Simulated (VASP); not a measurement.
# ZnH5 (I4/mmm) in VASP: a series of runs, part 2 of 2

VASP 6.6.1. Earlier steps stand in the parts before.

**3. Single point, PBE**

This run uses another cell than the first one, of 15.05 Å³/atom.

Input file INCAR:

```
  PREC = Accurate
  ENCUT = 520
  EDIFF = 1E-6
  ISMEAR = 0
  SIGMA = 0.1
  LREAL = F
  LASPH = T
  NELM = 100
  ALGO = Normal
  ISIF = 2
  LWAVE = F
  LCHARG = T
  GGA = PE
  LELF = T
  LVHAR = T
  NBANDS = 18
```

Input file KPOINTS:

```
Automatic mesh
0
Gamma
  6 6 6
```

Input file POSCAR:

```
ZnH5
1.0
   -3.3257014543      3.3257014543      2.0409431321
    3.3257014543     -3.3257014543      2.0409431321
    3.3257014543      3.3257014543     -2.0409431321
Zn H
1 5
Direct
    0.5000000000      0.5000000000      0.0000000000
    0.0000000000      0.5558151802      0.5558151802
    0.0000000000      0.4441848198      0.4441848198
    0.4441848198      0.0000000000      0.4441848198
    0.5558151802      0.0000000000      0.5558151802
    0.0000000000      0.0000000000      0.0000000000
```

Potentials or basis: VASP PAW PBE potentials, release 64 (Zn, H).

Run with:

```console
$ cat potpaw_PBE.64/Zn/POTCAR potpaw_PBE.64/H/POTCAR > POTCAR
$ mpirun -np 1 vasp_std > vasp.out
```

OUTCAR:

```text
PREC = Accurate
   ENCUT = 520
   EDIFF = 1E-6
   ISMEAR = 0
   LREAL = F
   LASPH = T
   NELM = 100
   ISIF = 2
   GGA = PE

 ion  position               nearest neighbor table
   1  0.500  0.500  0.000-
   2  0.000  0.556  0.556-   3 0.74
   3  0.000  0.444  0.444-   2 0.74
   4  0.444  0.000  0.444-   5 0.74
   5  0.556  0.000  0.556-   4 0.74
   6  0.000  0.000  0.000-

  LATTYP: Found a body centered tetragonal cell.
 ALAT       =     6.6514029086
 C/A-ratio  =     0.6136880174

  Lattice vectors:

 A1 = (  -3.3257014543,   3.3257014543,   2.0409431321)
 A2 = (   3.3257014543,  -3.3257014543,   2.0409431321)
 A3 = (   3.3257014543,   3.3257014543,  -2.0409431321)

Analysis of symmetry for initial positions (statically):
=====================================================================
 Subroutine PRICEL returns:
 Original cell was already a primitive cell.

 Routine SETGRP: Setting up the symmetry group for a
[... 178 lines left out ...]

 val. band max:       -2.2211158689   @ k =  -0.1667  -0.1667   0.1667
 cond. band min:      -0.9352195261   @ k =   0.5000   0.5000   0.5000
 fundamental gap:      1.2858963428
 Fermi energy:        -1.7963381151

 k-point     1 :       0.0000    0.0000    0.0000
  band No.  band energies     occupation
      1     -10.1235      2.00000
      2      -8.6701      2.00000
      3      -8.4544      2.00000
      4      -8.4459      2.00000
      5      -8.3396      2.00000
      6      -8.3396      2.00000
[... 481 lines left out ...]
      5      -8.3643      2.00000
      6      -8.2775      2.00000
[... 10 lines left out ...]
     17       8.9960      0.00000
     18       9.2617      0.00000

 [... further k-points ...]

------------------------ aborting loop because EDIFF is reached ----------------------------------------

  FORCE on cell =-STRESS in cart. coord.  units (eV):
  Direction    XX          YY          ZZ          XY          YZ          ZX
  --------------------------------------------------------------------------------------
  -------------------------------------------------------------------------------------
  Total       -0.0486355     -0.0486355     -0.0843849      0.0000000      0.0000000      0.0000000
  in kB       -0.8629919     -0.8629919     -1.4973312      0.0000000      0.0000000      0.0000000
  external PRESSURE =      -1.0744383 kB  Pullay stress =       0.0000000 kB

 VOLUME and BASIS-vectors are now :
 -----------------------------------------------------------------------------
  energy-cutoff  :      520.00
  volume of cell :       90.29
      direct lattice vectors                 reciprocal lattice vectors
    -3.325701454  3.325701454  2.040943132     0.000000000  0.150344223  0.244984778
     3.325701454 -3.325701454  2.040943132     0.150344223  0.000000000  0.244984778
     3.325701454  3.325701454 -2.040943132     0.150344223  0.150344223  0.000000000

 POSITION                                       TOTAL-FORCE (eV/Angst)
 -----------------------------------------------------------------------------------
      0.00000      0.00000      2.04094         0.000000     -0.000000      0.000000
      3.69695      0.00000      0.00000        -0.004277     -0.000000     -0.000000
      2.95445      0.00000      0.00000         0.004277      0.000000      0.000000
      0.00000      2.95445      0.00000         0.000000      0.004277      0.000000
      0.00000      3.69695      0.00000         0.000000     -0.004277     -0.000000
      0.00000      0.00000      0.00000         0.000000      0.000000     -0.000000
 -----------------------------------------------------------------------------------
    total drift:                               -0.000000     -0.000000      0.000000

  FREE ENERGIE OF THE ION-ELECTRON SYSTEM (eV)
  ---------------------------------------------------
  free  energy   TOTEN  =       -15.9884005657 eV

  energy  without entropy=      -15.9884005657  energy(sigma->0) =      -15.98840057
```

OSZICAR:

```text
N       E                     dE             d eps       ncg     rms          rms(c)
DAV:   1     0.569029109101E+02    0.56903E+02   -0.64225E+03  1080   0.816E+02
DAV:   2    -0.127491551305E+02   -0.69652E+02   -0.64539E+02  1198   0.187E+02
DAV:   3    -0.175864832203E+02   -0.48373E+01   -0.48146E+01  1312   0.479E+01
DAV:   4    -0.176235030688E+02   -0.37020E-01   -0.37011E-01  1256   0.510E+00
DAV:   5    -0.176236160217E+02   -0.11295E-03   -0.11295E-03  1288   0.238E-01    0.692E+00
DAV:   6    -0.164862978743E+02    0.11373E+01   -0.46602E-01  1320   0.829E+00    0.380E+00
DAV:   7    -0.159756944801E+02    0.51060E+00   -0.64187E-01  1190   0.679E+00    0.527E-01
DAV:   8    -0.159837070955E+02   -0.80126E-02   -0.11037E-01  1232   0.179E+00    0.372E-01
DAV:   9    -0.159878163021E+02   -0.41092E-02   -0.53839E-03  1260   0.487E-01    0.921E-02
DAV:  10    -0.159880105005E+02   -0.19420E-03   -0.15051E-03  1214   0.274E-01    0.817E-02
DAV:  11    -0.159883965728E+02   -0.38607E-03   -0.61729E-04  1126   0.156E-01    0.181E-02
DAV:  12    -0.159883940832E+02    0.24896E-05   -0.17332E-05  1316   0.331E-02    0.899E-03
DAV:  13    -0.159884011442E+02   -0.70610E-05   -0.13666E-05  1114   0.208E-02    0.670E-03
DAV:  14    -0.159884005657E+02    0.57855E-06   -0.60429E-07  1074   0.732E-03
   1 F= -.15988401E+02 E0= -.15988401E+02  d E =-.764417E-11
```

Wall time 98 s (1 thread of Intel Xeon 8259CL, shared host); peak memory 0.25 GiB.

Results:

```yaml
Free_energy: -15.9884 eV
Pressure: -0.1 GPa
Largest_force: 0.004 eV/Å
Band_gap_on_the_k_mesh: zero (an odd number of electrons rules out a gap without spin polarisation)
```

Forces on the atoms (eV/Å):
```
Zn   0.000  0.000  0.000
H   -0.004  0.000  0.000
H    0.004  0.000  0.000
H    0.000  0.004  0.000
H    0.000 -0.004  0.000
H    0.000  0.000  0.000
```

Levels at points of the mesh, in eV from the Fermi level:
```tsv
k point	band 6	band 7	band 8	band 9	band 10	band 11
(0.00, 0.00, 0.00)	-6.54	-4.27	-4.15	2.88	2.88	3.33
(0.50, 0.00, 0.00)	-6.54	-6.41	-3.12	-1.76	3.34	3.97
(0.50, 0.50, 0.00)	-6.54	-4.53	-4.18	2.35	2.87	4.00
(0.50, 0.50, 0.50)	-6.54	-4.24	-4.20	0.86	0.86	3.48
```

Caveat: an odd number of electrons without spin polarisation forces a metal; a magnetic or distorted state may lie lower.

**4. Relaxation of cell and atoms, PBE**

Input file INCAR:

```
SYSTEM = ZnH5
PREC     = Accurate       ! precision mode
ENCUT    = 600            ! plane-wave cutoff, eV
EDIFF    = 1E-6           ! SCF threshold, eV
ISMEAR   = 0              ! smearing method
SIGMA    = 0.1            ! smearing width, eV
LREAL    = .False.        ! projectors in reciprocal space
LASPH    = .True.         ! aspherical terms in the spheres
NELM     = 100            ! most SCF steps
ALGO     = Normal         ! electronic algorithm
ISIF     = 3              ! what is computed and relaxed
LWAVE    = .False.        ! write WAVECAR
LCHARG   = .False.        ! write CHGCAR
GGA      = PE             ! functional
IBRION   = 2              ! ionic algorithm
NSW      = 90             ! ionic steps
EDIFFG   = -0.04          ! ionic threshold
```

Input file KPOINTS:

```
regular mesh
0
Gamma
  6 6 6
  0 0 0
```

Input file POSCAR:

```
ZnH5
1.0
   -2.2742041800      2.2742041800      2.3954259700
    2.2742041800     -2.2742041800      2.3954259700
    2.2742041800      2.2742041800     -2.3954259700
Zn H
1 5
Direct
    0.5000000000      0.5000000000      0.0000000000
    0.0000000000      0.7081557800      0.7081557800
    0.0000000000      0.2918442200      0.2918442200
    0.2918442200      0.0000000000      0.2918442200
    0.7081557800      0.0000000000      0.7081557800
    0.0000000000      0.0000000000      0.0000000000
```

Run with:

```console
$ cat potpaw_PBE.64/Zn/POTCAR potpaw_PBE.64/H/POTCAR > POTCAR
$ mpirun -np 1 vasp_std > vasp.out
```

It took 17 min on 1 thread of Intel Xeon 8259CL, shared host; peak memory 0.21 GiB.

The run converged. Its results:

```
Free energy                           : -15.8771 eV
Relaxed volume                        : 11.73 Å³/atom
Relaxed cell                          : a = 4.624 Å, b = 4.624 Å, c = 4.624 Å, α = 101.30°, β = 101.30°, γ = 127.46°
Space group after relaxing (to 0.1 Å) : I4/mmm (No. 139)
Energy gained by relaxing             : 661.2 meV/atom
Ionic steps                           : 54
Pressure after relaxing               : -0.2 GPa
Largest force after relaxing          : 0.011 eV/Å
Band gap on the k mesh                : zero (an odd number of electrons rules out a gap without spin polarisation)
```

Forces in eV/Å, atoms in the order of the input:
```
Zn   0.000  0.000  0.000
H    0.011  0.000  0.000
H   -0.011  0.000  0.000
H    0.000 -0.011  0.000
H    0.000  0.011  0.000
H    0.000  0.000  0.000
```

Stress tensor (GPa, compression positive):
```
-0.10  0.00  0.00
 0.00 -0.10  0.00
 0.00  0.00 -0.32
```

The path:
| step | energy change (eV) | largest force (eV/Å) | pressure (GPa) | volume (Å³) |
| --- | --- | --- | --- | --- |
| 1 | 0.0000 | 0.0548 | -11.80 | 49.56 |
| 3 | -0.8145 | 0.3275 | -4.23 | 40.11 |
| 5 | -0.8862 | 0.4632 | 0.03 | 37.73 |
| 7 | -0.9784 | 0.6865 | 0.42 | 37.03 |
| 9 | -1.6086 | 0.2417 | 17.16 | 35.12 |
| 11 | -1.6944 | 0.6326 | 10.10 | 35.53 |
| 13 | -1.6986 | 0.4743 | 11.19 | 35.45 |
| 15 | -1.7522 | 0.0121 | 13.41 | 35.98 |
| 17 | -1.9660 | 0.0385 | 8.43 | 38.10 |
| 19 | -2.5006 | 0.0313 | 1.29 | 48.47 |
| 21 | -2.6239 | 2.7568 | 1.79 | 66.01 |
| 23 | -2.9772 | 0.2717 | -2.85 | 80.65 |
| 25 | -3.0119 | 0.4408 | -3.12 | 82.63 |
| 27 | -3.2718 | 0.2072 | -2.74 | 86.71 |
| 29 | -2.9933 | 7.2914 | 3.61 | 97.64 |
| 31 | -3.4803 | 2.7152 | -0.54 | 92.96 |
| 33 | -3.6328 | 2.0247 | -0.87 | 96.17 |
| 35 | -3.7341 | 1.0927 | -1.00 | 100.43 |
| 37 | -3.7785 | 0.3598 | -1.69 | 97.94 |
| 39 | -3.7849 | 0.0316 | -2.06 | 96.47 |
| 41 | -3.8095 | 0.0135 | -1.97 | 94.58 |
| 43 | -3.8922 | 0.2004 | -1.39 | 86.38 |
| 45 | -3.9218 | 0.3419 | -0.57 | 79.24 |
| 47 | -3.9288 | 0.1299 | 0.00 | 78.13 |
| 49 | -3.9508 | 0.1428 | -0.17 | 75.65 |
| 51 | -3.9473 | 0.7335 | -1.24 | 70.54 |
| 53 | -3.9659 | 0.0085 | -0.33 | 70.90 |
| 54 | -3.9671 | 0.0115 | -0.17 | 70.36 |

Final structure:
```
Zn H
1.0
    -2.93189    2.93189    2.04641
     2.93189   -2.93189    2.04641
     2.93189    2.93189   -2.04641
Zn H
1 5
Direct
  0.50000 0.50000 0.00000
  0.00000 0.56363 0.56363
  0.00000 0.43637 0.43637
  0.43637 0.00000 0.43637
  0.56363 0.00000 0.56363
  0.00000 0.00000 0.00000
```

Levels at points of the mesh, in eV from the Fermi level:
```csv
k point,band 5,band 6,band 7,band 8,band 9,band 10,band 11,band 12
"(0.00, 0.00, 0.00)",-6.70,-6.70,-4.45,-3.98,3.22,3.22,3.44,5.64
"(0.50, 0.00, 0.00)",-6.72,-6.69,-6.51,-3.27,-1.78,3.15,4.11,4.30
"(0.50, 0.50, 0.00)",-6.70,-6.69,-4.83,-4.56,2.77,2.82,4.93,5.40
"(0.50, 0.50, 0.50)",-6.69,-6.67,-4.63,-4.19,0.33,0.33,3.50,3.80
```

Caveat: the volume moved by over 15 % at a fixed basis, so the end points are rough; an odd number of electrons without spin polarisation forces a metal; a magnetic or distorted state may lie lower.

**5. Single point, PBE**

This run uses another cell than the first one, of 15.13 Å³/atom.

Input file INCAR:

```
SYSTEM = ZnH5
PREC = Accurate
ENCUT = 520
EDIFF = 1E-6
ISMEAR = 0
SIGMA = 0.1
LREAL = .FALSE.
LASPH = .TRUE.
NELM = 80
ALGO = Normal
ISIF = 2
LWAVE = .FALSE.
LCHARG = .TRUE.
GGA = PE
LELF = .TRUE.
LVHAR = .TRUE.
NBANDS = 18
```

Input file KPOINTS:

```
Automatic mesh
0
G
  12 12 12
  0 0 0
```

Input file POSCAR:

```
ZnH5
1.0
   -3.3280091241      3.3280091241      2.0484893856
    3.3280091241     -3.3280091241      2.0484893856
    3.3280091241      3.3280091241     -2.0484893856
Zn H
1 5
Direct
    0.5000000000      0.5000000000      0.0000000000
    0.0000000000      0.5558131776      0.5558131776
    0.0000000000      0.4441868224      0.4441868224
    0.4441868224      0.0000000000      0.4441868224
    0.5558131776      0.0000000000      0.5558131776
    0.0000000000      0.0000000000      0.0000000000
```

Run with:

```console
$ cat potpaw_PBE.64/Zn/POTCAR potpaw_PBE.64/H/POTCAR > POTCAR
$ mpirun -np 1 vasp_std > vasp.out
```

Wall time 7.4 min (1 thread of Intel Xeon 8259CL, shared host); peak memory 0.41 GiB.

It converged, with:

* Free energy: -15.9141 eV
* Pressure: -0.1 GPa
* Largest force: 0.013 eV/Å
* Band gap on the k mesh: zero (an odd number of electrons rules out a gap without spin polarisation)

Forces in eV/Å, atoms in the order of the input:
```
Zn   0.000  0.000  0.000
H   -0.013  0.000  0.000
H    0.013  0.000  0.000
H    0.000  0.013  0.000
H    0.000 -0.013  0.000
H    0.000  0.000  0.000
```

Levels at points of the mesh, in eV from the Fermi level:
| k point | band 6 | band 7 | band 8 | band 9 | band 10 | band 11 |
| --- | --- | --- | --- | --- | --- | --- |
| (0.00, 0.00, 0.00) | -6.91 | -4.61 | -4.53 | 2.53 | 2.53 | 2.93 |
| (0.50, 0.00, 0.00) | -6.91 | -6.76 | -3.45 | -2.13 | 2.98 | 3.60 |
| (0.50, 0.50, 0.00) | -6.90 | -4.87 | -4.56 | 2.00 | 2.49 | 3.65 |
| (0.50, 0.50, 0.50) | -6.90 | -4.59 | -4.57 | 0.52 | 0.52 | 3.07 |

Caveat: an odd number of electrons without spin polarisation forces a metal; a magnetic or distorted state may lie lower.

**6. Relaxation of cell and atoms, PBE**

This run uses another cell than the first one, of 15.05 Å³/atom.

Input file INCAR:

```
PREC = Accurate
ENCUT = 600
EDIFF = 1E-6
ISMEAR = 0
SIGMA = 0.1
LREAL = False
LASPH = True
NELM = 80
ALGO = Normal
ISIF = 3
LWAVE = False
LCHARG = False
GGA = PE
IBRION = 2
NSW = 100
EDIFFG = -0.01
```

Input file KPOINTS:

```
regular mesh
0
Gamma
  12 12 12
```

Input file POSCAR:

```
ZnH5
1.0
   -3.3257014543      3.3257014543      2.0409431321
    3.3257014543     -3.3257014543      2.0409431321
    3.3257014543      3.3257014543     -2.0409431321
Zn H
1 5
Direct
    0.5000000000      0.5000000000      0.0000000000
    0.0000000000      0.5558151802      0.5558151802
    0.0000000000      0.4441848198      0.4441848198
    0.4441848198      0.0000000000      0.4441848198
    0.5558151802      0.0000000000      0.5558151802
    0.0000000000      0.0000000000      0.0000000000
```

Potentials or basis: VASP PAW PBE potentials, release 64 (Zn, H).

Run with:

```console
$ cat potpaw_PBE.64/Zn/POTCAR potpaw_PBE.64/H/POTCAR > POTCAR
$ mpirun -np 1 vasp_std > vasp.out
```

Run time: 15 min. Hardware: 1 thread of Intel Xeon 8259CL, shared host; peak memory 0.43 GiB.

Results (log left out):

```
Free energy                           : -15.9175 eV
Relaxed volume                        : 15.08 Å³/atom
Relaxed cell                          : a = 5.127 Å, b = 5.127 Å, c = 5.127 Å, α = 99.17°, β = 99.17°, γ = 132.94°
Space group after relaxing (to 0.1 Å) : I4/mmm (No. 139)
Energy gained by relaxing             : 0.0 meV/atom
Ionic steps                           : 5
Pressure after relaxing               : 0.0 GPa
Largest force after relaxing          : 0.010 eV/Å
Band gap on the k mesh                : zero (an odd number of electrons rules out a gap without spin polarisation)
```

Forces on the atoms (eV/Å):
```
Zn   0.000  0.000  0.000
H    0.010  0.000  0.000
H   -0.010  0.000  0.000
H    0.000 -0.010  0.000
H    0.000  0.010  0.000
H    0.000  0.000  0.000
```

Step by step:
| step | energy change (eV) | largest force (eV/Å) | pressure (GPa) | volume (Å³) |
| --- | --- | --- | --- | --- |
| 1 | 0.0000 | 0.0096 | 0.04 | 90.29 |
| 2 | -0.0001 | 0.0318 | 0.05 | 90.35 |
| 3 | -0.0001 | 0.0408 | 0.06 | 90.36 |
| 4 | -0.0002 | 0.0330 | 0.04 | 90.39 |
| 5 | -0.0002 | 0.0098 | -0.02 | 90.48 |

Final structure:
```xyz
6
Lattice="-3.3240 3.3240 2.0471 3.3240 -3.3240 2.0471 3.3240 3.3240 -2.0471" Properties=species:S:1:pos:R:3 pbc="T T T"
Zn    3.3240    3.3240    0.0000
H     3.6951    0.0000    0.0000
H     2.9530    0.0000    0.0000
H     0.0000    2.9530    0.0000
H     0.0000    3.6951    0.0000
H     6.6481    0.0000    0.0000
```

Levels at points of the mesh, in eV from the Fermi level:
| k point | band 5 | band 6 | band 7 | band 8 | band 9 | band 10 | band 11 | band 12 |
| --- | --- | --- | --- | --- | --- | --- | --- | --- |
| (0.00, 0.00, 0.00) | -6.91 | -6.91 | -4.61 | -4.54 | 2.53 | 2.53 | 2.93 | 5.19 |
| (0.50, 0.00, 0.00) | -6.93 | -6.91 | -6.77 | -3.45 | -2.13 | 2.98 | 3.60 | 4.04 |
| (0.50, 0.50, 0.00) | -6.91 | -6.91 | -4.88 | -4.57 | 2.00 | 2.49 | 3.65 | 4.54 |
| (0.50, 0.50, 0.50) | -6.91 | -6.91 | -4.60 | -4.58 | 0.51 | 0.51 | 3.08 | 4.28 |

Caveat: an odd number of electrons without spin polarisation forces a metal; a magnetic or distorted state may lie lower.

**7. The runs side by side**

| task | cell | k mesh | cutoff (eV) | gap on the mesh (eV) | pressure (GPa) | relaxed volume (Å³/atom) | largest force (eV/Å) |
| --- | --- | --- | --- | --- | --- | --- | --- |
| single point | a = 4.010 Å, angles 110.9, 110.9, 106.6°, 6 atoms, atomic positions A | 6 × 6 × 6 | 520 | none | -11.9 | - | 0.05 |
| single point | a = 5.127 Å, angles 99.1, 99.1, 133.1°, 6 atoms, atomic positions B | 6 × 6 × 6 | 520 | none | -0.1 | - | - |
| relaxation of cell and atoms | relaxed from a = 4.010 Å, angles 110.9, 110.9, 106.6°, 6 atoms, atomic positions A | 6 × 6 × 6 | 600 | none | -0.2 | 11.73 | 0.01 |
| single point | a = 5.133 Å, angles 99.2, 99.2, 133.0°, 6 atoms, atomic positions B | 12 × 12 × 12 | 520 | none | -0.1 | - | 0.01 |
| relaxation of cell and atoms | relaxed from a = 5.127 Å, angles 99.1, 99.1, 133.1°, 6 atoms, atomic positions B | 12 × 12 × 12 | 600 | none | 0.0 | 15.08 | 0.01 |

Alike in all rows: level PBE; potentials or basis VASP PAW PBE potentials, release 64 (Zn, H); no spin polarisation; smearing gaussian 0.1 eV.

Caveats: an odd number of electrons without spin polarisation forces a metal; a magnetic or distorted state may lie lower; the stress differs along the axes, from -18 to 0 GPa (at least some runs); the volume moved by over 15 % at a fixed basis, so the end points are rough (at least some runs).

Total energies depend on the potentials used, so only differences within one code and one set of settings carry meaning.

The gap in the log of VASP goes by the Fermi energy; the results here count the filled bands.